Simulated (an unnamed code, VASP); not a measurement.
## Two plane-wave programs on GaP

Contents of POSCAR:

```
GaP
1.0
    1.9430151755      1.1218003346      6.4308101003
   -1.9430151755      1.1218003346      6.4308101003
    0.0000000000     -2.2436006692      6.4308101003
Ga P
2 2
Direct
    0.4353720000      0.4353720000      0.4353720000
    0.5646280000      0.5646280000      0.5646280000
    0.0573890000      0.0573890000      0.0573890000
    0.9426110000      0.9426110000      0.9426110000
```

INCAR.step1

```
PREC     = Accurate       # precision mode
ENCUT    = 520            # plane-wave cutoff, eV
ISMEAR   = 0              # smearing method
SIGMA    = 0.1            # smearing width, eV
LREAL    = F              # projectors in reciprocal space
LASPH    = T              # aspherical terms in the spheres
NELM     = 60             # most SCF steps
NBANDS   = 26             # bands
GGA      = PE             # functional
ALGO     = Normal         # electronic algorithm
EDIFF    = 1E-4           # SCF threshold, eV
LWAVE    = T              # write WAVECAR
LCHARG   = F              # write CHGCAR
```

File INCAR.step2:

```
PREC     = Accurate       # precision mode
ENCUT    = 520            # plane-wave cutoff, eV
EDIFF    = 1E-7           # SCF threshold, eV
ISMEAR   = 0              # smearing method
SIGMA    = 0.1            # smearing width, eV
LREAL    = F              # projectors in reciprocal space
LASPH    = T              # aspherical terms in the spheres
NELM     = 60             # most SCF steps
ALGO     = Normal         # electronic algorithm
ISIF     = 2              # what is computed and relaxed
LWAVE    = F              # write WAVECAR
LCHARG   = F              # write CHGCAR
METAGGA  = R2SCAN         # meta-GGA
LMIXTAU  = T            
NBANDS   = 26             # bands
ISTART   = 1
```

The input KPOINTS:

```
Automatic mesh
0
Gamma
  6 6 6
```

Input for the unnamed code:

```yaml
crystal:
  lattice:
    - [1.9430151755, 1.1218003346, 6.4308101003]
    - [-1.9430151755, 1.1218003346, 6.4308101003]
    - [0.0, -2.2436006692, 6.4308101003]
  atoms:
    - { symbol: Ga, position: [0.435372, 0.435372, 0.435372] }
    - { symbol: Ga, position: [0.564628, 0.564628, 0.564628] }
    - { symbol: P, position: [0.057389, 0.057389, 0.057389] }
    - { symbol: P, position: [0.942611, 0.942611, 0.942611] }
basis:
  ecutwfc: 500
kpoints:
  mp_grid: { grid: [6, 6, 6] }
hamiltonian:
  xc: r2scan
scf:
  occupations: { method: gaussian, width: 0.1 }
  lower_state_search: "off"
output:
  forces: true
  stress: true
  eigenvalues: true
```

Alike in both runs: task single point; functional r2SCAN; k mesh 6 × 6 × 6; occupations gaussian, width 0.1 eV; no spin polarisation.

```csv
,VASP,unnamed code
version,VASP 6.6.1,unnamed code
potentials or method,"VASP PAW PBE potentials, release 64 (Ga_d, P)","scalar-relativistic, plane waves, PAW"
plane-wave cutoff (eV),520,500
valence electrons in the cell,36,36
```

|  | VASP | unnamed code | unnamed code less VASP |
| --- | --- | --- | --- |
| gap on the k mesh at the Fermi level (eV) | 1.08 | 1.07 | -0.007 |
| least direct gap on the mesh (eV) | 1.48 | 1.48 | -0.001 |
| pressure (GPa) | -2.4 | -2.3 | +0.11 |
| traceless stress, the component that is largest in VASP (GPa) | -0.09 | 0.08 | +0.167 |
| rms of the force components (eV/Å) | 0.024 | 0.035 | +0.0113 |

VASP's potentials were made for PBE, not for r2SCAN. Atom by atom the forces differ by 0.027 eV/Å (rms over components).

Run times:

|  | unnamed code | VASP |
| --- | --- | --- |
| wall time | 10 s | not given |
| run on | 1 thread | 1 core |
| processor | Arm Neoverse V2 | AMD EPYC 7R43 (Zen 3) |
| launch command | `dft run input.yaml --threads 1 --pin off --max-ram 3072MiB --backend cpu --events-out ev --progress --plain --runs-dir out` | `mpirun -np 1 vasp_std > vasp.out` |

Each run was timed once on a shared host, so it is rough. A time includes anything else that the run computed. The unnamed code was a development build. These times show the scale of the cost.
